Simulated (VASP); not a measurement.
# Si16Ge (a cell with a defect) in VASP: single point with PBE

Aim: the single point of Si16Ge (a cell with a defect) with PBE.

Everything below comes from runs of VASP 6.6.1. Logs are shortened: lines on timing, memory, paths and dates and some standing lists are left out, and cuts for length are marked.

## 1. The cell of the first run

The cell holds a defect, 17 atoms: a = 7.679 Å, b = 7.679 Å, c = 7.679 Å, α = 60.00°, β = 60.00°, γ = 60.00°.

## 2. Single point, PBE

Input file INCAR:

```
ALGO = Normal
EDIFF = 1E-6
ENCUT = 410
GGA = PE
GGA_COMPAT = F
ISIF = 2
ISMEAR = 0
LASPH = T
LCHARG = T
LELF = T
LREAL = F
LVHAR = T
LWAVE = F
NBANDS = 53
NELM = 120
PREC = Accurate
SIGMA = 0.02
```

Input file KPOINTS:

```
k-points
0
Gamma
  2 2 2
```

Input file POSCAR:

```
Si16Ge
1.0
    0.0000000000      5.4300000000      5.4300000000
    5.4300000000      0.0000000000      5.4300000000
    5.4300000000      5.4300000000      0.0000000000
Si Ge
16 1
Direct
   -0.0046670350      0.0017261510     -0.0044889503
    0.1239529466      0.1265190608      0.1241312155
    0.0018364641      0.0003799263      0.4964530387
    0.1297616943      0.1260648250      0.6139132597
   -0.0028487109      0.5089645488     -0.0026706262
    0.1137442910      0.6387533149      0.1139234807
    0.0061283610      0.5082977901      0.4773828729
    0.1311325046      0.6293378453      0.6144442910
    0.4962748619      0.0003796501      0.0020144567
    0.6137349908      0.1260651934      0.1299394107
    0.5004316759      0.0033134438      0.5006101289
    0.6288291897      0.1189301105      0.6290072744
    0.4772049724      0.5082976059      0.0063049724
    0.6142656538      0.6293371087      0.1313104052
    0.5015559853      0.4912633517      0.5017348066
    0.6172575506      0.6315275322      0.6174393186
    0.8634220994      0.3895558011      0.8635983425
```

Potentials or basis: VASP PAW PBE potentials, release 64 (Si, Ge_d).

Started as:

```bash
> cat potpaw_PBE.64/Si/POTCAR potpaw_PBE.64/Ge_d/POTCAR > POTCAR
> mpirun -np 1 vasp_std > vasp.out
```

OUTCAR:

```text
EDIFF = 1E-6
   ENCUT = 410
   GGA = PE
   ISIF = 2
   ISMEAR = 0
   LASPH = T
   LREAL = F
   NELM = 120
   PREC = Accurate

 ion  position               nearest neighbor table
   1  0.995  0.002  0.996-   6 2.28   4 2.39  10 2.39   2 2.40  17 2.43
   2  0.124  0.127  0.124-   3 2.33   9 2.33   1 2.40   5 2.40  17 2.83
   3  0.002  0.000  0.496-   8 2.33   4 2.33   2 2.33  12 2.34
   4  0.130  0.126  0.614-  11 2.33   3 2.33   1 2.39   7 2.40  17 2.79
   5  0.997  0.509  0.997-   6 2.28   2 2.40   8 2.40  14 2.40  17 2.43
   6  0.114  0.639  0.114-   1 2.28   5 2.28   7 2.28  13 2.28
   7  0.006  0.508  0.477-   6 2.28   4 2.40   8 2.40  17 2.42  16 2.44
   8  0.131  0.629  0.614-  15 2.32   3 2.33   5 2.40   7 2.40  17 2.76
   9  0.496  0.000  0.002-  14 2.33  10 2.33   2 2.33  12 2.34
  10  0.614  0.126  0.130-  11 2.33   9 2.33   1 2.39  13 2.40  17 2.79
  11  0.500  0.003  0.501-   4 2.33  10 2.33  16 2.33  12 2.34
  12  0.629  0.119  0.629-  15 2.33  11 2.34   9 2.34   3 2.34
  13  0.477  0.508  0.006-   6 2.28  10 2.40  14 2.40  17 2.42  16 2.44
  14  0.614  0.629  0.131-  15 2.32   9 2.33   5 2.40  13 2.40  17 2.76
  15  0.502  0.491  0.502-   8 2.32  14 2.32  16 2.33  12 2.33
  16  0.617  0.632  0.617-  15 2.33  11 2.33  13 2.44   7 2.44  17 2.67
  17  0.863  0.390  0.864-   7 2.42  13 2.42   5 2.43   1 2.43  16 2.67   8 2.76  14 2.76   4 2.79
                            10 2.79   2 2.83

  LATTYP: Found a face centered cubic cell.
 ALAT       =    10.8600000000

  Lattice vectors:

 A1 = (   0.0000000000,   5.4300000000,   5.4300000000)
 A2 = (   5.4300000000,   0.0000000000,   5.4300000000)
 A3 = (   5.4300000000,   5.4300000000,   0.0000000000)

Analysis of symmetry for initial positions (statically):
=====================================================================
 Subroutine PRICEL returns:
 Original cell was already a primitive cell.

 Routine SETGRP: Setting up the symmetry group for a
 face centered cubic supercell.

 Subroutine GETGRP returns: Found  2 space group operations
 (whereof  1 operations were pure point group operations)
 out of a pool of 48 trial point group operations.

The static configuration has the point symmetry C_1 .
 The point group associated with its full space group is C_1h.

Analysis of symmetry for dynamics (positions and initial velocities):
=====================================================================
 Subroutine PRICEL returns:
 Original cell was already a primitive cell.

 Routine SETGRP: Setting up the symmetry group for a
 face centered cubic supercell.

 Subroutine GETGRP returns: Found  2 space group operations
 (whereof  1 operations were pure point group operations)
 out of a pool of 48 trial point group operations.

The dynamic configuration has the point symmetry C_1 .
 The point group associated with its full space group is C_1h.

 Subroutine INISYM returns: Found  2 space group operations
 (whereof  1 operations are pure point group operations),
 and found     1 'primitive' translations

----------------------------------------------------------------------------------------

                                     Primitive cell

  volume of cell :     320.2060

  direct lattice vectors                    reciprocal lattice vectors
     0.000000000  5.430000000  5.430000000    -0.092081031  0.092081031  0.092081031
     5.430000000  0.000000000  5.430000000     0.092081031 -0.092081031  0.092081031
     5.430000000  5.430000000  0.000000000     0.092081031  0.092081031 -0.092081031

  length of vectors
     7.679179644  7.679179644  7.679179644     0.159489025  0.159489025  0.159489025

  position of ions in fractional coordinates (direct lattice)
     0.995332965  0.001726151  0.995511050
     0.123952947  0.126519061  0.124131216
     0.001836464  0.000379926  0.496453039
     0.129761694  0.126064825  0.613913260
     0.997151289  0.508964549  0.997329374
     0.113744291  0.638753315  0.113923481
[... 9 lines left out ...]
     0.617257551  0.631527532  0.617439319
     0.863422099  0.389555801  0.863598342

  ion indices of the primitive-cell ions
   primitive index   ion index
                 1           1
                 2           2
                 3           3
                 4           4
                 5           5
                 6           6
[... 9 lines left out ...]
                16          16
                17          17

----------------------------------------------------------------------------------------

 KPOINTS: k-points

Automatic generation of k-mesh.
 Grid dimensions read from file:
 generate k-points for:    2    2    2

 Generating k-lattice:

  Cartesian coordinates                     Fractional coordinates (reciprocal lattice)
    -0.046040516  0.046040516  0.046040516     0.500000000  0.000000000  0.000000000
     0.046040516 -0.046040516  0.046040516     0.000000000  0.500000000  0.000000000
     0.046040516  0.046040516 -0.046040516     0.000000000  0.000000000  0.500000000

  Length of vectors
     0.079744512  0.079744512  0.079744512

  Shift w.r.t. Gamma in fractional coordinates (k-lattice)
     0.000000000  0.000000000  0.000000000

 Subroutine IBZKPT returns following result:
 ===========================================

 Found      6 irreducible k-points:

 Following reciprocal coordinates:
            Coordinates               Weight
  0.000000  0.000000  0.000000      1.000000
  0.500000  0.000000  0.000000      2.000000
  0.000000  0.500000  0.000000      1.000000
  0.500000  0.500000  0.500000      1.000000
  0.500000  0.500000  0.000000      2.000000
  0.500000  0.000000  0.500000      1.000000
   k-points           NKPTS =      6   k-points in BZ     NKDIM =      6   number of bands    NBANDS=     53
   number of dos      NEDOS =    301   number of ions     NIONS =     17
   total plane-waves  NPLWV = 157464
   dimension x,y,z NGX =    54 NGY =   54 NGZ =   54
   dimension x,y,z NGXF=   108 NGYF=  108 NGZF=  108
   ions per type =              16   1
   NGX,Y,Z   is equivalent  to a cutoff of  11.69, 11.69, 11.69 a.u.
   NGXF,Y,Z  is equivalent  to a cutoff of  23.38, 23.38, 23.38 a.u.
 SYSTEM =  unknown system
   PREC   = accura    normal or accurate (medium, high low for compatibility)
   ISTART =      0    job   : 0-new  1-cont  2-samecut
   ICHARG =      2    charge: 1-file 2-atom 10-const
   ISPIN  =      1    spin polarized calculation?
   LNONCOLLINEAR =      F non collinear calculations
   LSORBIT =      F    spin-orbit coupling
   LASPH  =      T    aspherical Exc in radial PAW
   ENCUT  =  410.0 eV  30.13 Ry    5.49 a.u.  12.68 12.68 12.68*2*pi/ulx,y,z
   NELM   =    120;   NELMIN=  2; NELMDL= -5     # of ELM steps
   EDIFF  = 0.1E-05   stopping-criterion for ELM
   LREAL  =      F    real-space projection
   EDIFFG = 0.1E-04   stopping-criterion for IOM
   NSW    =      0    number of steps for IOM
   IBRION =     -1    ionic relax: 0-MD 1-quasi-New 2-CG
   NFREE  =      0    steps in history (QN), initial steepest desc. (CG)
   ISIF   =      2    stress and relaxation
   ISYM   =      2    0-nonsym 1-usesym 2-fastsym
   POTIM  = 0.5000    time-step for ionic-motion
   TEBEG  =    0.0;   TEEND  =   0.0 temperature during run
   PSTRESS=    0.0 pullay stress
   NELECT =      78.0000    total number of electrons
   NUPDOWN=      -1.0000    fix difference up-down
   EMIN   =  10.00;   EMAX   =-10.00  energy-range for DOS
   EFERMI =   0.00;   METHOD = LEGACY
   ISMEAR =     0;   SIGMA  =   0.02  broadening in eV -4-tet -1-fermi 0-gaus
   EFERMI_NEDOS =   21; number of points for ismear=-14 and -15
   IALGO  =     38    algorithm
   IMIX   =      4    mixing-type and parameters
     AMIX     =   0.40;   BMIX     =  1.00
     AMIX_MAG =   1.60;   BMIX_MAG =  1.00
  volume/ion in A,a.u.               =      18.84       127.11
  Fermi-wavevector in a.u.,A,eV,Ry     =   1.022421  1.932096 14.222785  1.045345
  Thomas-Fermi vector in A             =   2.156100
   LORBIT       =      0    0 simple, 1 ext, 2 COOP (PROOUT), +10 PAW based schemes
   GGA     = PE    functional components
   LHFCALC =     F    Hartree Fock is set to
   AEXX    =    0.0000 exact exchange contribution
   IVDW    =     0    specifies the selected vdW correction
   LEPSILON=     F    determine dielectric tensor
   LRPA    =     F    only Hartree local field effects (RPA)
 non-spin polarized calculation
 Gauss-broadening in eV      SIGMA  =   0.02
  energy-cutoff  :      410.00
  volume of cell :      320.21
 maximum number of plane-waves:      6062
 NGX is ok and might be reduce to    54

 number of electron      78.0000003 magnetization

 Free energy of the ion-electron system (eV)
  ---------------------------------------------------
  ext. energy  EPLUGINS =         0.00000000
  ---------------------------------------------------
  free energy    TOTEN  =       -86.66884450 eV

  energy without entropy =      -86.66862813  energy(sigma->0) =      -86.66873632

 E-fermi :   6.9428     XC(G=0):  -9.7513

 val. band max:        6.9103170832   @ k =   0.0000   0.0000   0.0000
 cond. band min:       6.9797546827   @ k =   0.5000   0.5000   0.0000
 fundamental gap:      0.0694375995
 Fermi energy:         6.9427529841

 k-point     1 :       0.0000    0.0000    0.0000
  band No.  band energies     occupation
      1     -18.2608      2.00000
      2     -18.2596      2.00000
      3     -18.2573      2.00000
      4     -18.2469      2.00000
      5     -18.2445      2.00000
      6      -6.5195      2.00000
[... 43 lines left out ...]
     50       8.1406      0.00000
     51       9.0346      0.00000

 k-point     2 :       0.5000    0.0000    0.0000
  band No.  band energies     occupation
      1     -18.2609      2.00000
      2     -18.2596      2.00000
      3     -18.2573      2.00000
      4     -18.2470      2.00000
      5     -18.2446      2.00000
      6      -6.1827      2.00000
[... 43 lines left out ...]
     50       9.8337      0.00000
     51       9.9311      0.00000

 k-point     3 :       0.0000    0.5000    0.0000
  band No.  band energies     occupation
      1     -18.2609      2.00000
      2     -18.2596      2.00000
      3     -18.2573      2.00000
      4     -18.2470      2.00000
      5     -18.2446      2.00000
      6      -6.1899      2.00000
[... 43 lines left out ...]
     50       9.8306      0.00000
     51      10.0197      0.00000

 k-point     4 :       0.5000    0.5000    0.5000
  band No.  band energies     occupation
      1     -18.2609      2.00000
      2     -18.2596      2.00000
      3     -18.2573      2.00000
      4     -18.2470      2.00000
      5     -18.2446      2.00000
      6      -6.1876      2.00000
[... 43 lines left out ...]
     50       9.8297      0.00000
     51       9.9936      0.00000

 k-point     5 :       0.5000    0.5000    0.0000
  band No.  band energies     occupation
      1     -18.2609      2.00000
      2     -18.2596      2.00000
      3     -18.2573      2.00000
      4     -18.2469      2.00000
      5     -18.2446      2.00000
      6      -6.0772      2.00000
[... 43 lines left out ...]
     50      10.3217      0.00000
     51      10.3441      0.00000

 k-point     6 :       0.5000    0.0000    0.5000
  band No.  band energies     occupation
      1     -18.2608      2.00000
      2     -18.2596      2.00000
      3     -18.2573      2.00000
      4     -18.2469      2.00000
      5     -18.2446      2.00000
      6      -6.0826      2.00000
[... 43 lines left out ...]
     50      10.3387      0.00000
     51      10.3510      0.00000
 [bands above 51 left out]

------------------------ aborting loop because EDIFF is reached ----------------------------------------

  FORCE on cell =-STRESS in cart. coord.  units (eV):
  Direction    XX          YY          ZZ          XY          YZ          ZX
  --------------------------------------------------------------------------------------
  -------------------------------------------------------------------------------------
  Total       13.4467424     12.6256978     13.4467424      0.0143751      0.0143750      0.1820834
  in kB       67.2818902     63.1737256     67.2818902      0.0719270      0.0719266      0.9110695
  external PRESSURE =      65.9125020 kB  Pullay stress =       0.0000000 kB

 VOLUME and BASIS-vectors are now :
 -----------------------------------------------------------------------------
  energy-cutoff  :      410.00
  volume of cell :      320.21
      direct lattice vectors                 reciprocal lattice vectors
     0.000000000  5.430000000  5.430000000    -0.092081031  0.092081031  0.092081031
     5.430000000  0.000000000  5.430000000     0.092081031 -0.092081031  0.092081031
     5.430000000  5.430000000  0.000000000     0.092081031  0.092081031 -0.092081031

 POSITION                                       TOTAL-FORCE (eV/Angst)
 -----------------------------------------------------------------------------------
      5.41500     10.81028      5.41403        -0.039017      0.035104     -0.039017
      1.36103      1.34710      1.36006        -0.001471      0.004312     -0.001471
      2.69780      2.70571      0.01203         0.017809     -0.025378     -0.013025
      4.01808      4.03816      1.38914         0.001512     -0.004478     -0.017199
      8.17918     10.83003      8.17821         0.026278      0.016917      0.026278
      4.08704      1.23624      4.08606        -0.006263      0.036409     -0.006263
[... 9 lines left out ...]
      6.78189      6.70440      6.78090         0.005250     -0.008886      0.005250
      6.80463      9.37772      6.80367        -0.018217      0.029573     -0.018217
 -----------------------------------------------------------------------------------
    total drift:                               -0.004348     -0.000378      0.004194

  FREE ENERGIE OF THE ION-ELECTRON SYSTEM (eV)
  ---------------------------------------------------
  free  energy   TOTEN  =       -86.6688444996 eV

  energy  without entropy=      -86.6686281342  energy(sigma->0) =      -86.66873632
```

Wall time 2.2 min (1 thread of Intel Xeon 8481C, shared host); peak memory 0.41 GiB.

What came out:

```yaml
Free_energy: -86.6688 eV
Pressure: 6.6 GPa
Largest_force: 0.065 eV/Å
Band_gap_on_the_k_mesh: zero (bands 39 and 40 overlap by 0.32 eV)
```

Forces on the atoms (eV/Å):
```
Si  -0.039  0.035 -0.039
Si  -0.001  0.004 -0.001
Si   0.018 -0.025 -0.013
Si   0.002 -0.004 -0.017
Si   0.026  0.017  0.026
Si  -0.006  0.036 -0.006
Si   0.029  0.045 -0.024
Si   0.021 -0.010  0.000
Si  -0.013 -0.025  0.018
Si  -0.017 -0.004  0.002
Si  -0.005 -0.033 -0.005
Si   0.007 -0.051  0.007
Si  -0.024  0.045  0.029
Si   0.000 -0.010  0.021
Si   0.016 -0.038  0.016
Si   0.005 -0.009  0.005
Ge  -0.018  0.030 -0.018
```

Levels at points of the mesh, in eV from the Fermi level:
```tsv
k point	band 36	band 37	band 38	band 39	band 40	band 41	band 42	band 43
(0.00, 0.00, 0.00)	-0.85	-0.82	-0.77	-0.29	-0.26	-0.25	-0.03	0.04
(0.50, 0.00, 0.00)	-1.53	-1.50	-1.48	-0.33	0.51	0.55	0.83	0.83
(0.00, 0.50, 0.00)	-1.52	-1.49	-1.48	-0.34	0.42	0.52	0.89	0.91
(0.50, 0.50, 0.50)	-1.51	-1.49	-1.48	-0.34	0.42	0.55	0.86	0.89
(0.50, 0.50, 0.00)	-2.08	-1.90	-1.30	0.04	0.77	1.01	1.02	1.10
(0.50, 0.00, 0.50)	-2.07	-1.95	-1.35	0.06	0.77	0.98	1.06	1.06
```

Caveat: the k points lie up to 0.50 Å⁻¹ apart.

The gap in the log of VASP goes by the Fermi energy; the results here count the filled bands.